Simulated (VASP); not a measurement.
# SiPb (zincblende type) (F-43m) in VASP: relaxation of cell and atoms with PBE

Aim: the relaxation of cell and atoms of SiPb (zincblende type) with PBE.

Everything below comes from runs of VASP 6.6.1. Logs are shortened: lines on timing, memory, paths and dates and some standing lists are left out, and cuts for length are marked.

## 1. The cell of the first run

It takes space group F-43m (No. 216, cubic). The conventional cell has a = 5.428 Å, b = 5.428 Å, c = 5.428 Å, α = 90.00°, β = 90.00°, γ = 90.00°. Pb (site symmetry -43m) has 4 Si at 2.35 Å within 3.1 Å. Within 3.1 Å of Si (site symmetry -43m) lie 4 Pb at 2.35 Å.

## 2. Relaxation of cell and atoms, PBE, target pressure 36 GPa, at which the enthalpy is minimised

INCAR

```
ALGO = Normal ; EDIFF = 1E-7
EDIFFG = -0.005 ; ENCUT = 500
GGA = PE ; GGA_COMPAT = False
IBRION = 2 ; ISIF = 3
ISMEAR = -1 ; LASPH = True
LCHARG = False ; LREAL = False
LWAVE = False ; NELM = 120
NELMIN = 4 ; NSW = 60
PREC = Accurate ; PSTRESS = 360.0
SIGMA = 0.05
```

KPOINTS

```
k-points
0
Gamma
  12 12 12
```

POSCAR

```
SiPb
1.0
    0.0000000000      2.7140757656      2.7140757656
    2.7140757656      0.0000000000      2.7140757656
    2.7140757656      2.7140757656      0.0000000000
Pb Si
1 1
Direct
    0.0000000000      0.0000000000      0.0000000000
    0.2500000000      0.2500000000      0.2500000000
```

Potentials or basis: VASP PAW PBE potentials, release 64 (Pb_d, Si).

Started as:

```bash
$ cat potpaw_PBE.64/Pb_d/POTCAR potpaw_PBE.64/Si/POTCAR > POTCAR
$ mpirun -np 1 vasp_std > vasp.out
```

OUTCAR:

```text
EDIFF = 1E-7
   EDIFFG = -0.005
   ENCUT = 500
   GGA = PE
   IBRION = 2
   ISIF = 3
   ISMEAR = -1
   LASPH = True
   LREAL = False
   NELM = 120
   NELMIN = 4
   NSW = 60
   PREC = Accurate
   PSTRESS = 360.0

 ion  position               nearest neighbor table
   1  0.000  0.000  0.000-   2 2.35   2 2.35   2 2.35   2 2.35
   2  0.250  0.250  0.250-   1 2.35   1 2.35   1 2.35   1 2.35

  LATTYP: Found a face centered cubic cell.
 ALAT       =     5.4281515312

  Lattice vectors:

 A1 = (   0.0000000000,   2.7140757656,   2.7140757656)
 A2 = (   2.7140757656,   0.0000000000,   2.7140757656)
 A3 = (   2.7140757656,   2.7140757656,   0.0000000000)

Analysis of symmetry for initial positions (statically):
=====================================================================
 Subroutine PRICEL returns:
 Original cell was already a primitive cell.

 Routine SETGRP: Setting up the symmetry group for a
 face centered cubic supercell.

 Subroutine GETGRP returns: Found 24 space group operations
 (whereof 24 operations were pure point group operations)
 out of a pool of 48 trial point group operations.

The static configuration has the point symmetry T_d .

Analysis of symmetry for dynamics (positions and initial velocities):
=====================================================================
 Subroutine PRICEL returns:
 Original cell was already a primitive cell.

 Routine SETGRP: Setting up the symmetry group for a
 face centered cubic supercell.

 Subroutine GETGRP returns: Found 24 space group operations
 (whereof 24 operations were pure point group operations)
 out of a pool of 48 trial point group operations.

The dynamic configuration has the point symmetry T_d .

 Subroutine INISYM returns: Found 24 space group operations
 (whereof 24 operations are pure point group operations),
 and found     1 'primitive' translations

----------------------------------------------------------------------------------------

                                     Primitive cell

  volume of cell :      39.9849

  direct lattice vectors                    reciprocal lattice vectors
     0.000000000  2.714075766  2.714075766    -0.184224776  0.184224776  0.184224776
     2.714075766  0.000000000  2.714075766     0.184224776 -0.184224776  0.184224776
     2.714075766  2.714075766  0.000000000     0.184224776  0.184224776 -0.184224776

  length of vectors
     3.838282757  3.838282757  3.838282757     0.319086672  0.319086672  0.319086672

  position of ions in fractional coordinates (direct lattice)
     0.000000000  0.000000000  0.000000000
     0.250000000  0.250000000  0.250000000

  ion indices of the primitive-cell ions
   primitive index   ion index
                 1           1
                 2           2

----------------------------------------------------------------------------------------

 KPOINTS: k-points

Automatic generation of k-mesh.
 Grid dimensions read from file:
 generate k-points for:   12   12   12

 Generating k-lattice:

  Cartesian coordinates                     Fractional coordinates (reciprocal lattice)
    -0.015352065  0.015352065  0.015352065     0.083333333  0.000000000  0.000000000
     0.015352065 -0.015352065  0.015352065     0.000000000  0.083333333  0.000000000
     0.015352065  0.015352065 -0.015352065     0.000000000  0.000000000  0.083333333

  Length of vectors
     0.026590556  0.026590556  0.026590556

  Shift w.r.t. Gamma in fractional coordinates (k-lattice)
     0.000000000  0.000000000  0.000000000

 Subroutine IBZKPT returns following result:
 ===========================================

 Found     72 irreducible k-points:

 Following reciprocal coordinates:
            Coordinates               Weight
  0.000000  0.000000  0.000000      1.000000
  0.083333  0.000000  0.000000      8.000000
  0.166667  0.000000  0.000000      8.000000
  0.250000  0.000000  0.000000      8.000000
  0.333333  0.000000  0.000000      8.000000
  0.416667  0.000000  0.000000      8.000000
[... 16 lines left out ...]
  0.500000  0.166667  0.000000     24.000000
 -0.416667  0.166667  0.000000     24.000000
 [... further k-points ...]
   k-points           NKPTS =     72   k-points in BZ     NKDIM =     72   number of bands    NBANDS=     13
   number of dos      NEDOS =    301   number of ions     NIONS =      2
   total plane-waves  NPLWV =  21952
   dimension x,y,z NGX =    28 NGY =   28 NGZ =   28
   dimension x,y,z NGXF=    56 NGYF=   56 NGZF=   56
   ions per type =               1   1
   NGX,Y,Z   is equivalent  to a cutoff of  12.13, 12.13, 12.13 a.u.
   NGXF,Y,Z  is equivalent  to a cutoff of  24.26, 24.26, 24.26 a.u.
 SYSTEM =  unknown system
   PREC   = accura    normal or accurate (medium, high low for compatibility)
   ISTART =      0    job   : 0-new  1-cont  2-samecut
   ICHARG =      2    charge: 1-file 2-atom 10-const
   ISPIN  =      1    spin polarized calculation?
   LNONCOLLINEAR =      F non collinear calculations
   LSORBIT =      F    spin-orbit coupling
   LASPH  =      T    aspherical Exc in radial PAW
   ENCUT  =  500.0 eV  36.75 Ry    6.06 a.u.   7.00  7.00  7.00*2*pi/ulx,y,z
   NELM   =    120;   NELMIN=  4; NELMDL= -5     # of ELM steps
   EDIFF  = 0.1E-06   stopping-criterion for ELM
   LREAL  =      F    real-space projection
   EDIFFG = -.5E-02   stopping-criterion for IOM
   NSW    =     60    number of steps for IOM
   IBRION =      2    ionic relax: 0-MD 1-quasi-New 2-CG
   NFREE  =      1    steps in history (QN), initial steepest desc. (CG)
   ISIF   =      3    stress and relaxation
   ISYM   =      2    0-nonsym 1-usesym 2-fastsym
   POTIM  = 0.5000    time-step for ionic-motion
   TEBEG  =    0.0;   TEEND  =   0.0 temperature during run
   PSTRESS=  360.0 pullay stress
   NELECT =      18.0000    total number of electrons
   NUPDOWN=      -1.0000    fix difference up-down
   EMIN   =  10.00;   EMAX   =-10.00  energy-range for DOS
   EFERMI =   0.00;   METHOD = LEGACY
   ISMEAR =    -1;   SIGMA  =   0.05  broadening in eV -4-tet -1-fermi 0-gaus
   EFERMI_NEDOS =   21; number of points for ismear=-14 and -15
   IALGO  =     38    algorithm
   IMIX   =      4    mixing-type and parameters
     AMIX     =   0.40;   BMIX     =  1.00
     AMIX_MAG =   1.60;   BMIX_MAG =  1.00
  volume/ion in A,a.u.               =      19.99       134.92
  Fermi-wavevector in a.u.,A,eV,Ry     =   1.254682  2.371005 21.418661  1.574227
  Thomas-Fermi vector in A             =   2.388475
   LORBIT       =      0    0 simple, 1 ext, 2 COOP (PROOUT), +10 PAW based schemes
   GGA     = PE    functional components
   LHFCALC =     F    Hartree Fock is set to
   AEXX    =    0.0000 exact exchange contribution
   IVDW    =     0    specifies the selected vdW correction
   LEPSILON=     F    determine dielectric tensor
   LRPA    =     F    only Hartree local field effects (RPA)
 conjugate gradient relaxation of ions
 non-spin polarized calculation
  energy-cutoff  :      500.00
  volume of cell :       39.98
 maximum number of plane-waves:      1036
   NGX = 13   NGY = 13   NGZ = 13

--------------------------------------- Ionic step        1  -------------------------------------------

 number of electron      17.9999996 magnetization

 Free energy of the ion-electron system (eV)
  ---------------------------------------------------
  ext. energy  EPLUGINS =         0.00000000
  ---------------------------------------------------
  free energy    TOTEN  =        -5.80426004 eV

  energy without entropy =       -5.80258454  energy(sigma->0) =       -5.80342229

 E-fermi :  10.2453     XC(G=0): -10.7262

 val. band max:       10.2309522887   @ k =   0.5000   0.5000   0.0000
 cond. band min:      10.2634463557   @ k =   0.3333   0.3333   0.0000
 fundamental gap:      0.0324940671
 Fermi energy:        10.2452844354

 k-point     1 :       0.0000    0.0000    0.0000
  band No.  band energies     occupation
      1      -8.2199      2.00000
      2      -8.2199      2.00000
      3      -8.2199      2.00000
      4      -7.9088      2.00000
      5      -7.9088      2.00000
      6      -4.8506      2.00000
      7      10.4654      0.02418
      8      10.4654      0.02418
      9      10.4654      0.02418
     10      11.9897      0.00000
     11      12.2227      0.00000
     12      12.2227      0.00000
[... 867 lines left out ...]
  FREE ENERGIE OF THE ION-ELECTRON SYSTEM (eV)
  ---------------------------------------------------
  free  energy   TOTEN  =        -6.6083616122 eV

  energy  without entropy=       -6.6074623717  energy(sigma->0) =       -6.60791199

  enthalpy is  TOTEN    =         3.0618538204 eV   P V=        9.6702154326

[... ionic steps 4 to 14 ...]

--------------------------------------- Ionic step       15  -------------------------------------------

 number of electron      18.0000005 magnetization

------------------------ aborting loop because EDIFF is reached ----------------------------------------

  FORCE on cell =-STRESS in cart. coord.  units (eV):
  Direction    XX          YY          ZZ          XY          YZ          ZX
  --------------------------------------------------------------------------------------
  -------------------------------------------------------------------------------------
  Total        9.6392149      9.6392149      9.6392149      0.0000000      0.0000000     -0.0000000
  in kB      360.6224221    360.6224221    360.6224221      0.0000000      0.0000000     -0.0000000
  external PRESSURE =       0.6224221 kB  Pullay stress =     360.0000000 kB
[... 61 lines left out ...]
  enthalpy is  TOTEN    =         3.0613387909 eV   P V=        9.6279012284

--------------------------------------- Ionic step       17  -------------------------------------------

 number of electron      18.0000005 magnetization

 Free energy of the ion-electron system (eV)
  ---------------------------------------------------
  ext. energy  EPLUGINS =         0.00000000
  ---------------------------------------------------
  free energy    TOTEN  =        -6.56454203 eV

  energy without entropy =       -6.56360431  energy(sigma->0) =       -6.56407317

 E-fermi :   9.2842     XC(G=0): -10.3908

 val. band max:        9.1556141895   @ k =  -0.0833   0.0833   0.0000
 cond. band min:       9.2961002179   @ k =   0.4167   0.4167   0.0000
 fundamental gap:      0.1404860284
 Fermi energy:         9.2841505614

 k-point     1 :       0.0000    0.0000    0.0000
  band No.  band energies     occupation
      1      -8.8919      2.00000
      2      -8.8919      2.00000
      3      -8.8919      2.00000
      4      -8.6335      2.00000
      5      -8.6335      2.00000
      6      -5.1659      2.00000
      7       9.3866      0.22840
      8       9.3866      0.22840
      9       9.3866      0.22840
     10      10.4324      0.00000
     11      11.2788      0.00000
     12      11.2788      0.00000
[... 398 lines left out ...]
  FREE ENERGIE OF THE ION-ELECTRON SYSTEM (eV)
  ---------------------------------------------------
  free  energy   TOTEN  =        -6.5645420346 eV

  energy  without entropy=       -6.5636043134  energy(sigma->0) =       -6.56407317

  enthalpy is  TOTEN    =         3.0613373527 eV   P V=        9.6258793872

 reached required accuracy - stopping structural energy minimisation
```

Run time: 5.5 min. Hardware: 1 thread of Intel Xeon (Emerald Rapids), shared host; peak memory 0.19 GiB.

What came out:

- Free energy: -6.5645 eV
- Relaxed volume: 21.42 Å³/atom
- Relaxed cell: a = 3.928 Å, b = 3.928 Å, c = 3.928 Å, α = 60.00°, β = 60.00°, γ = 60.00°
- Space group after relaxing (to 0.1 Å): F-43m (No. 216)
- Energy change on relaxing (the run minimises the enthalpy): -380.1 meV/atom
- Ionic steps: 17
- Pressure after relaxing: 36.0 GPa
- Band gap on the k mesh: zero (bands 9 and 10 overlap by 0.09 eV)

Step by step:
```
step  energy change (eV)  largest force (eV/Å)  pressure (GPa)  volume (Å³)
   1              0.0000                0.0000           50.05        39.98
   2             -1.9187                0.0000           12.63        51.01
   3             -0.8041                0.0000           35.18        43.04
   4             -0.7630                0.0000           35.95        42.85
   5             -0.7498                0.0000           36.20        42.79
   6             -0.7503                0.0000           36.19        42.80
   7             -0.7517                0.0000           36.16        42.80
   8             -0.7517                0.0000           36.16        42.80
   9             -0.7517                0.0000           36.16        42.80
  10             -0.7518                0.0000           36.16        42.80
  11             -0.7520                0.0000           36.16        42.80
  12             -0.7523                0.0000           36.15        42.80
  13             -0.7530                0.0000           36.14        42.81
  14             -0.7543                0.0000           36.11        42.81
  15             -0.7570                0.0000           36.06        42.83
  16             -0.7623                0.0000           35.96        42.85
  17             -0.7603                0.0000           36.00        42.84
```

Final structure:
```cif
data_structure
_symmetry_space_group_name_H-M 'P 1'
_symmetry_Int_Tables_number 1
_cell_length_a 3.9275
_cell_length_b 3.9275
_cell_length_c 3.9275
_cell_angle_alpha 60.000
_cell_angle_beta 60.000
_cell_angle_gamma 60.000
_cell_volume 42.84
loop_
_atom_site_label
_atom_site_type_symbol
_atom_site_fract_x
_atom_site_fract_y
_atom_site_fract_z
_atom_site_occupancy
Pb1 Pb 0.00000 0.00000 0.00000 1
Si1 Si 0.25000 0.25000 0.25000 1
```

Levels at points of the mesh, in eV from the Fermi level:
| k point | band 5 | band 6 | band 7 | band 8 | band 9 | band 10 | band 11 | band 12 | band 13 |
| --- | --- | --- | --- | --- | --- | --- | --- | --- | --- |
| (0.00, 0.00, 0.00) | -17.92 | -14.45 | 0.10 | 0.10 | 0.10 | 1.15 | 1.99 | 1.99 | 1.99 |
| (0.50, 0.00, 0.00) | -17.89 | -11.84 | -8.58 | -1.83 | -1.83 | 0.41 | 3.28 | 3.28 | 5.73 |
| (0.50, 0.50, 0.00) | -17.85 | -10.42 | -9.02 | -3.95 | -3.95 | 0.08 | 0.43 | 8.95 | 9.51 |

Caveat: the cell is relaxed towards a set pressure, so the run minimises the enthalpy, not the energy; spin-orbit coupling is left out, which moves the levels of the heavy elements.

The gap in the log of VASP goes by the Fermi energy; the results here count the filled bands.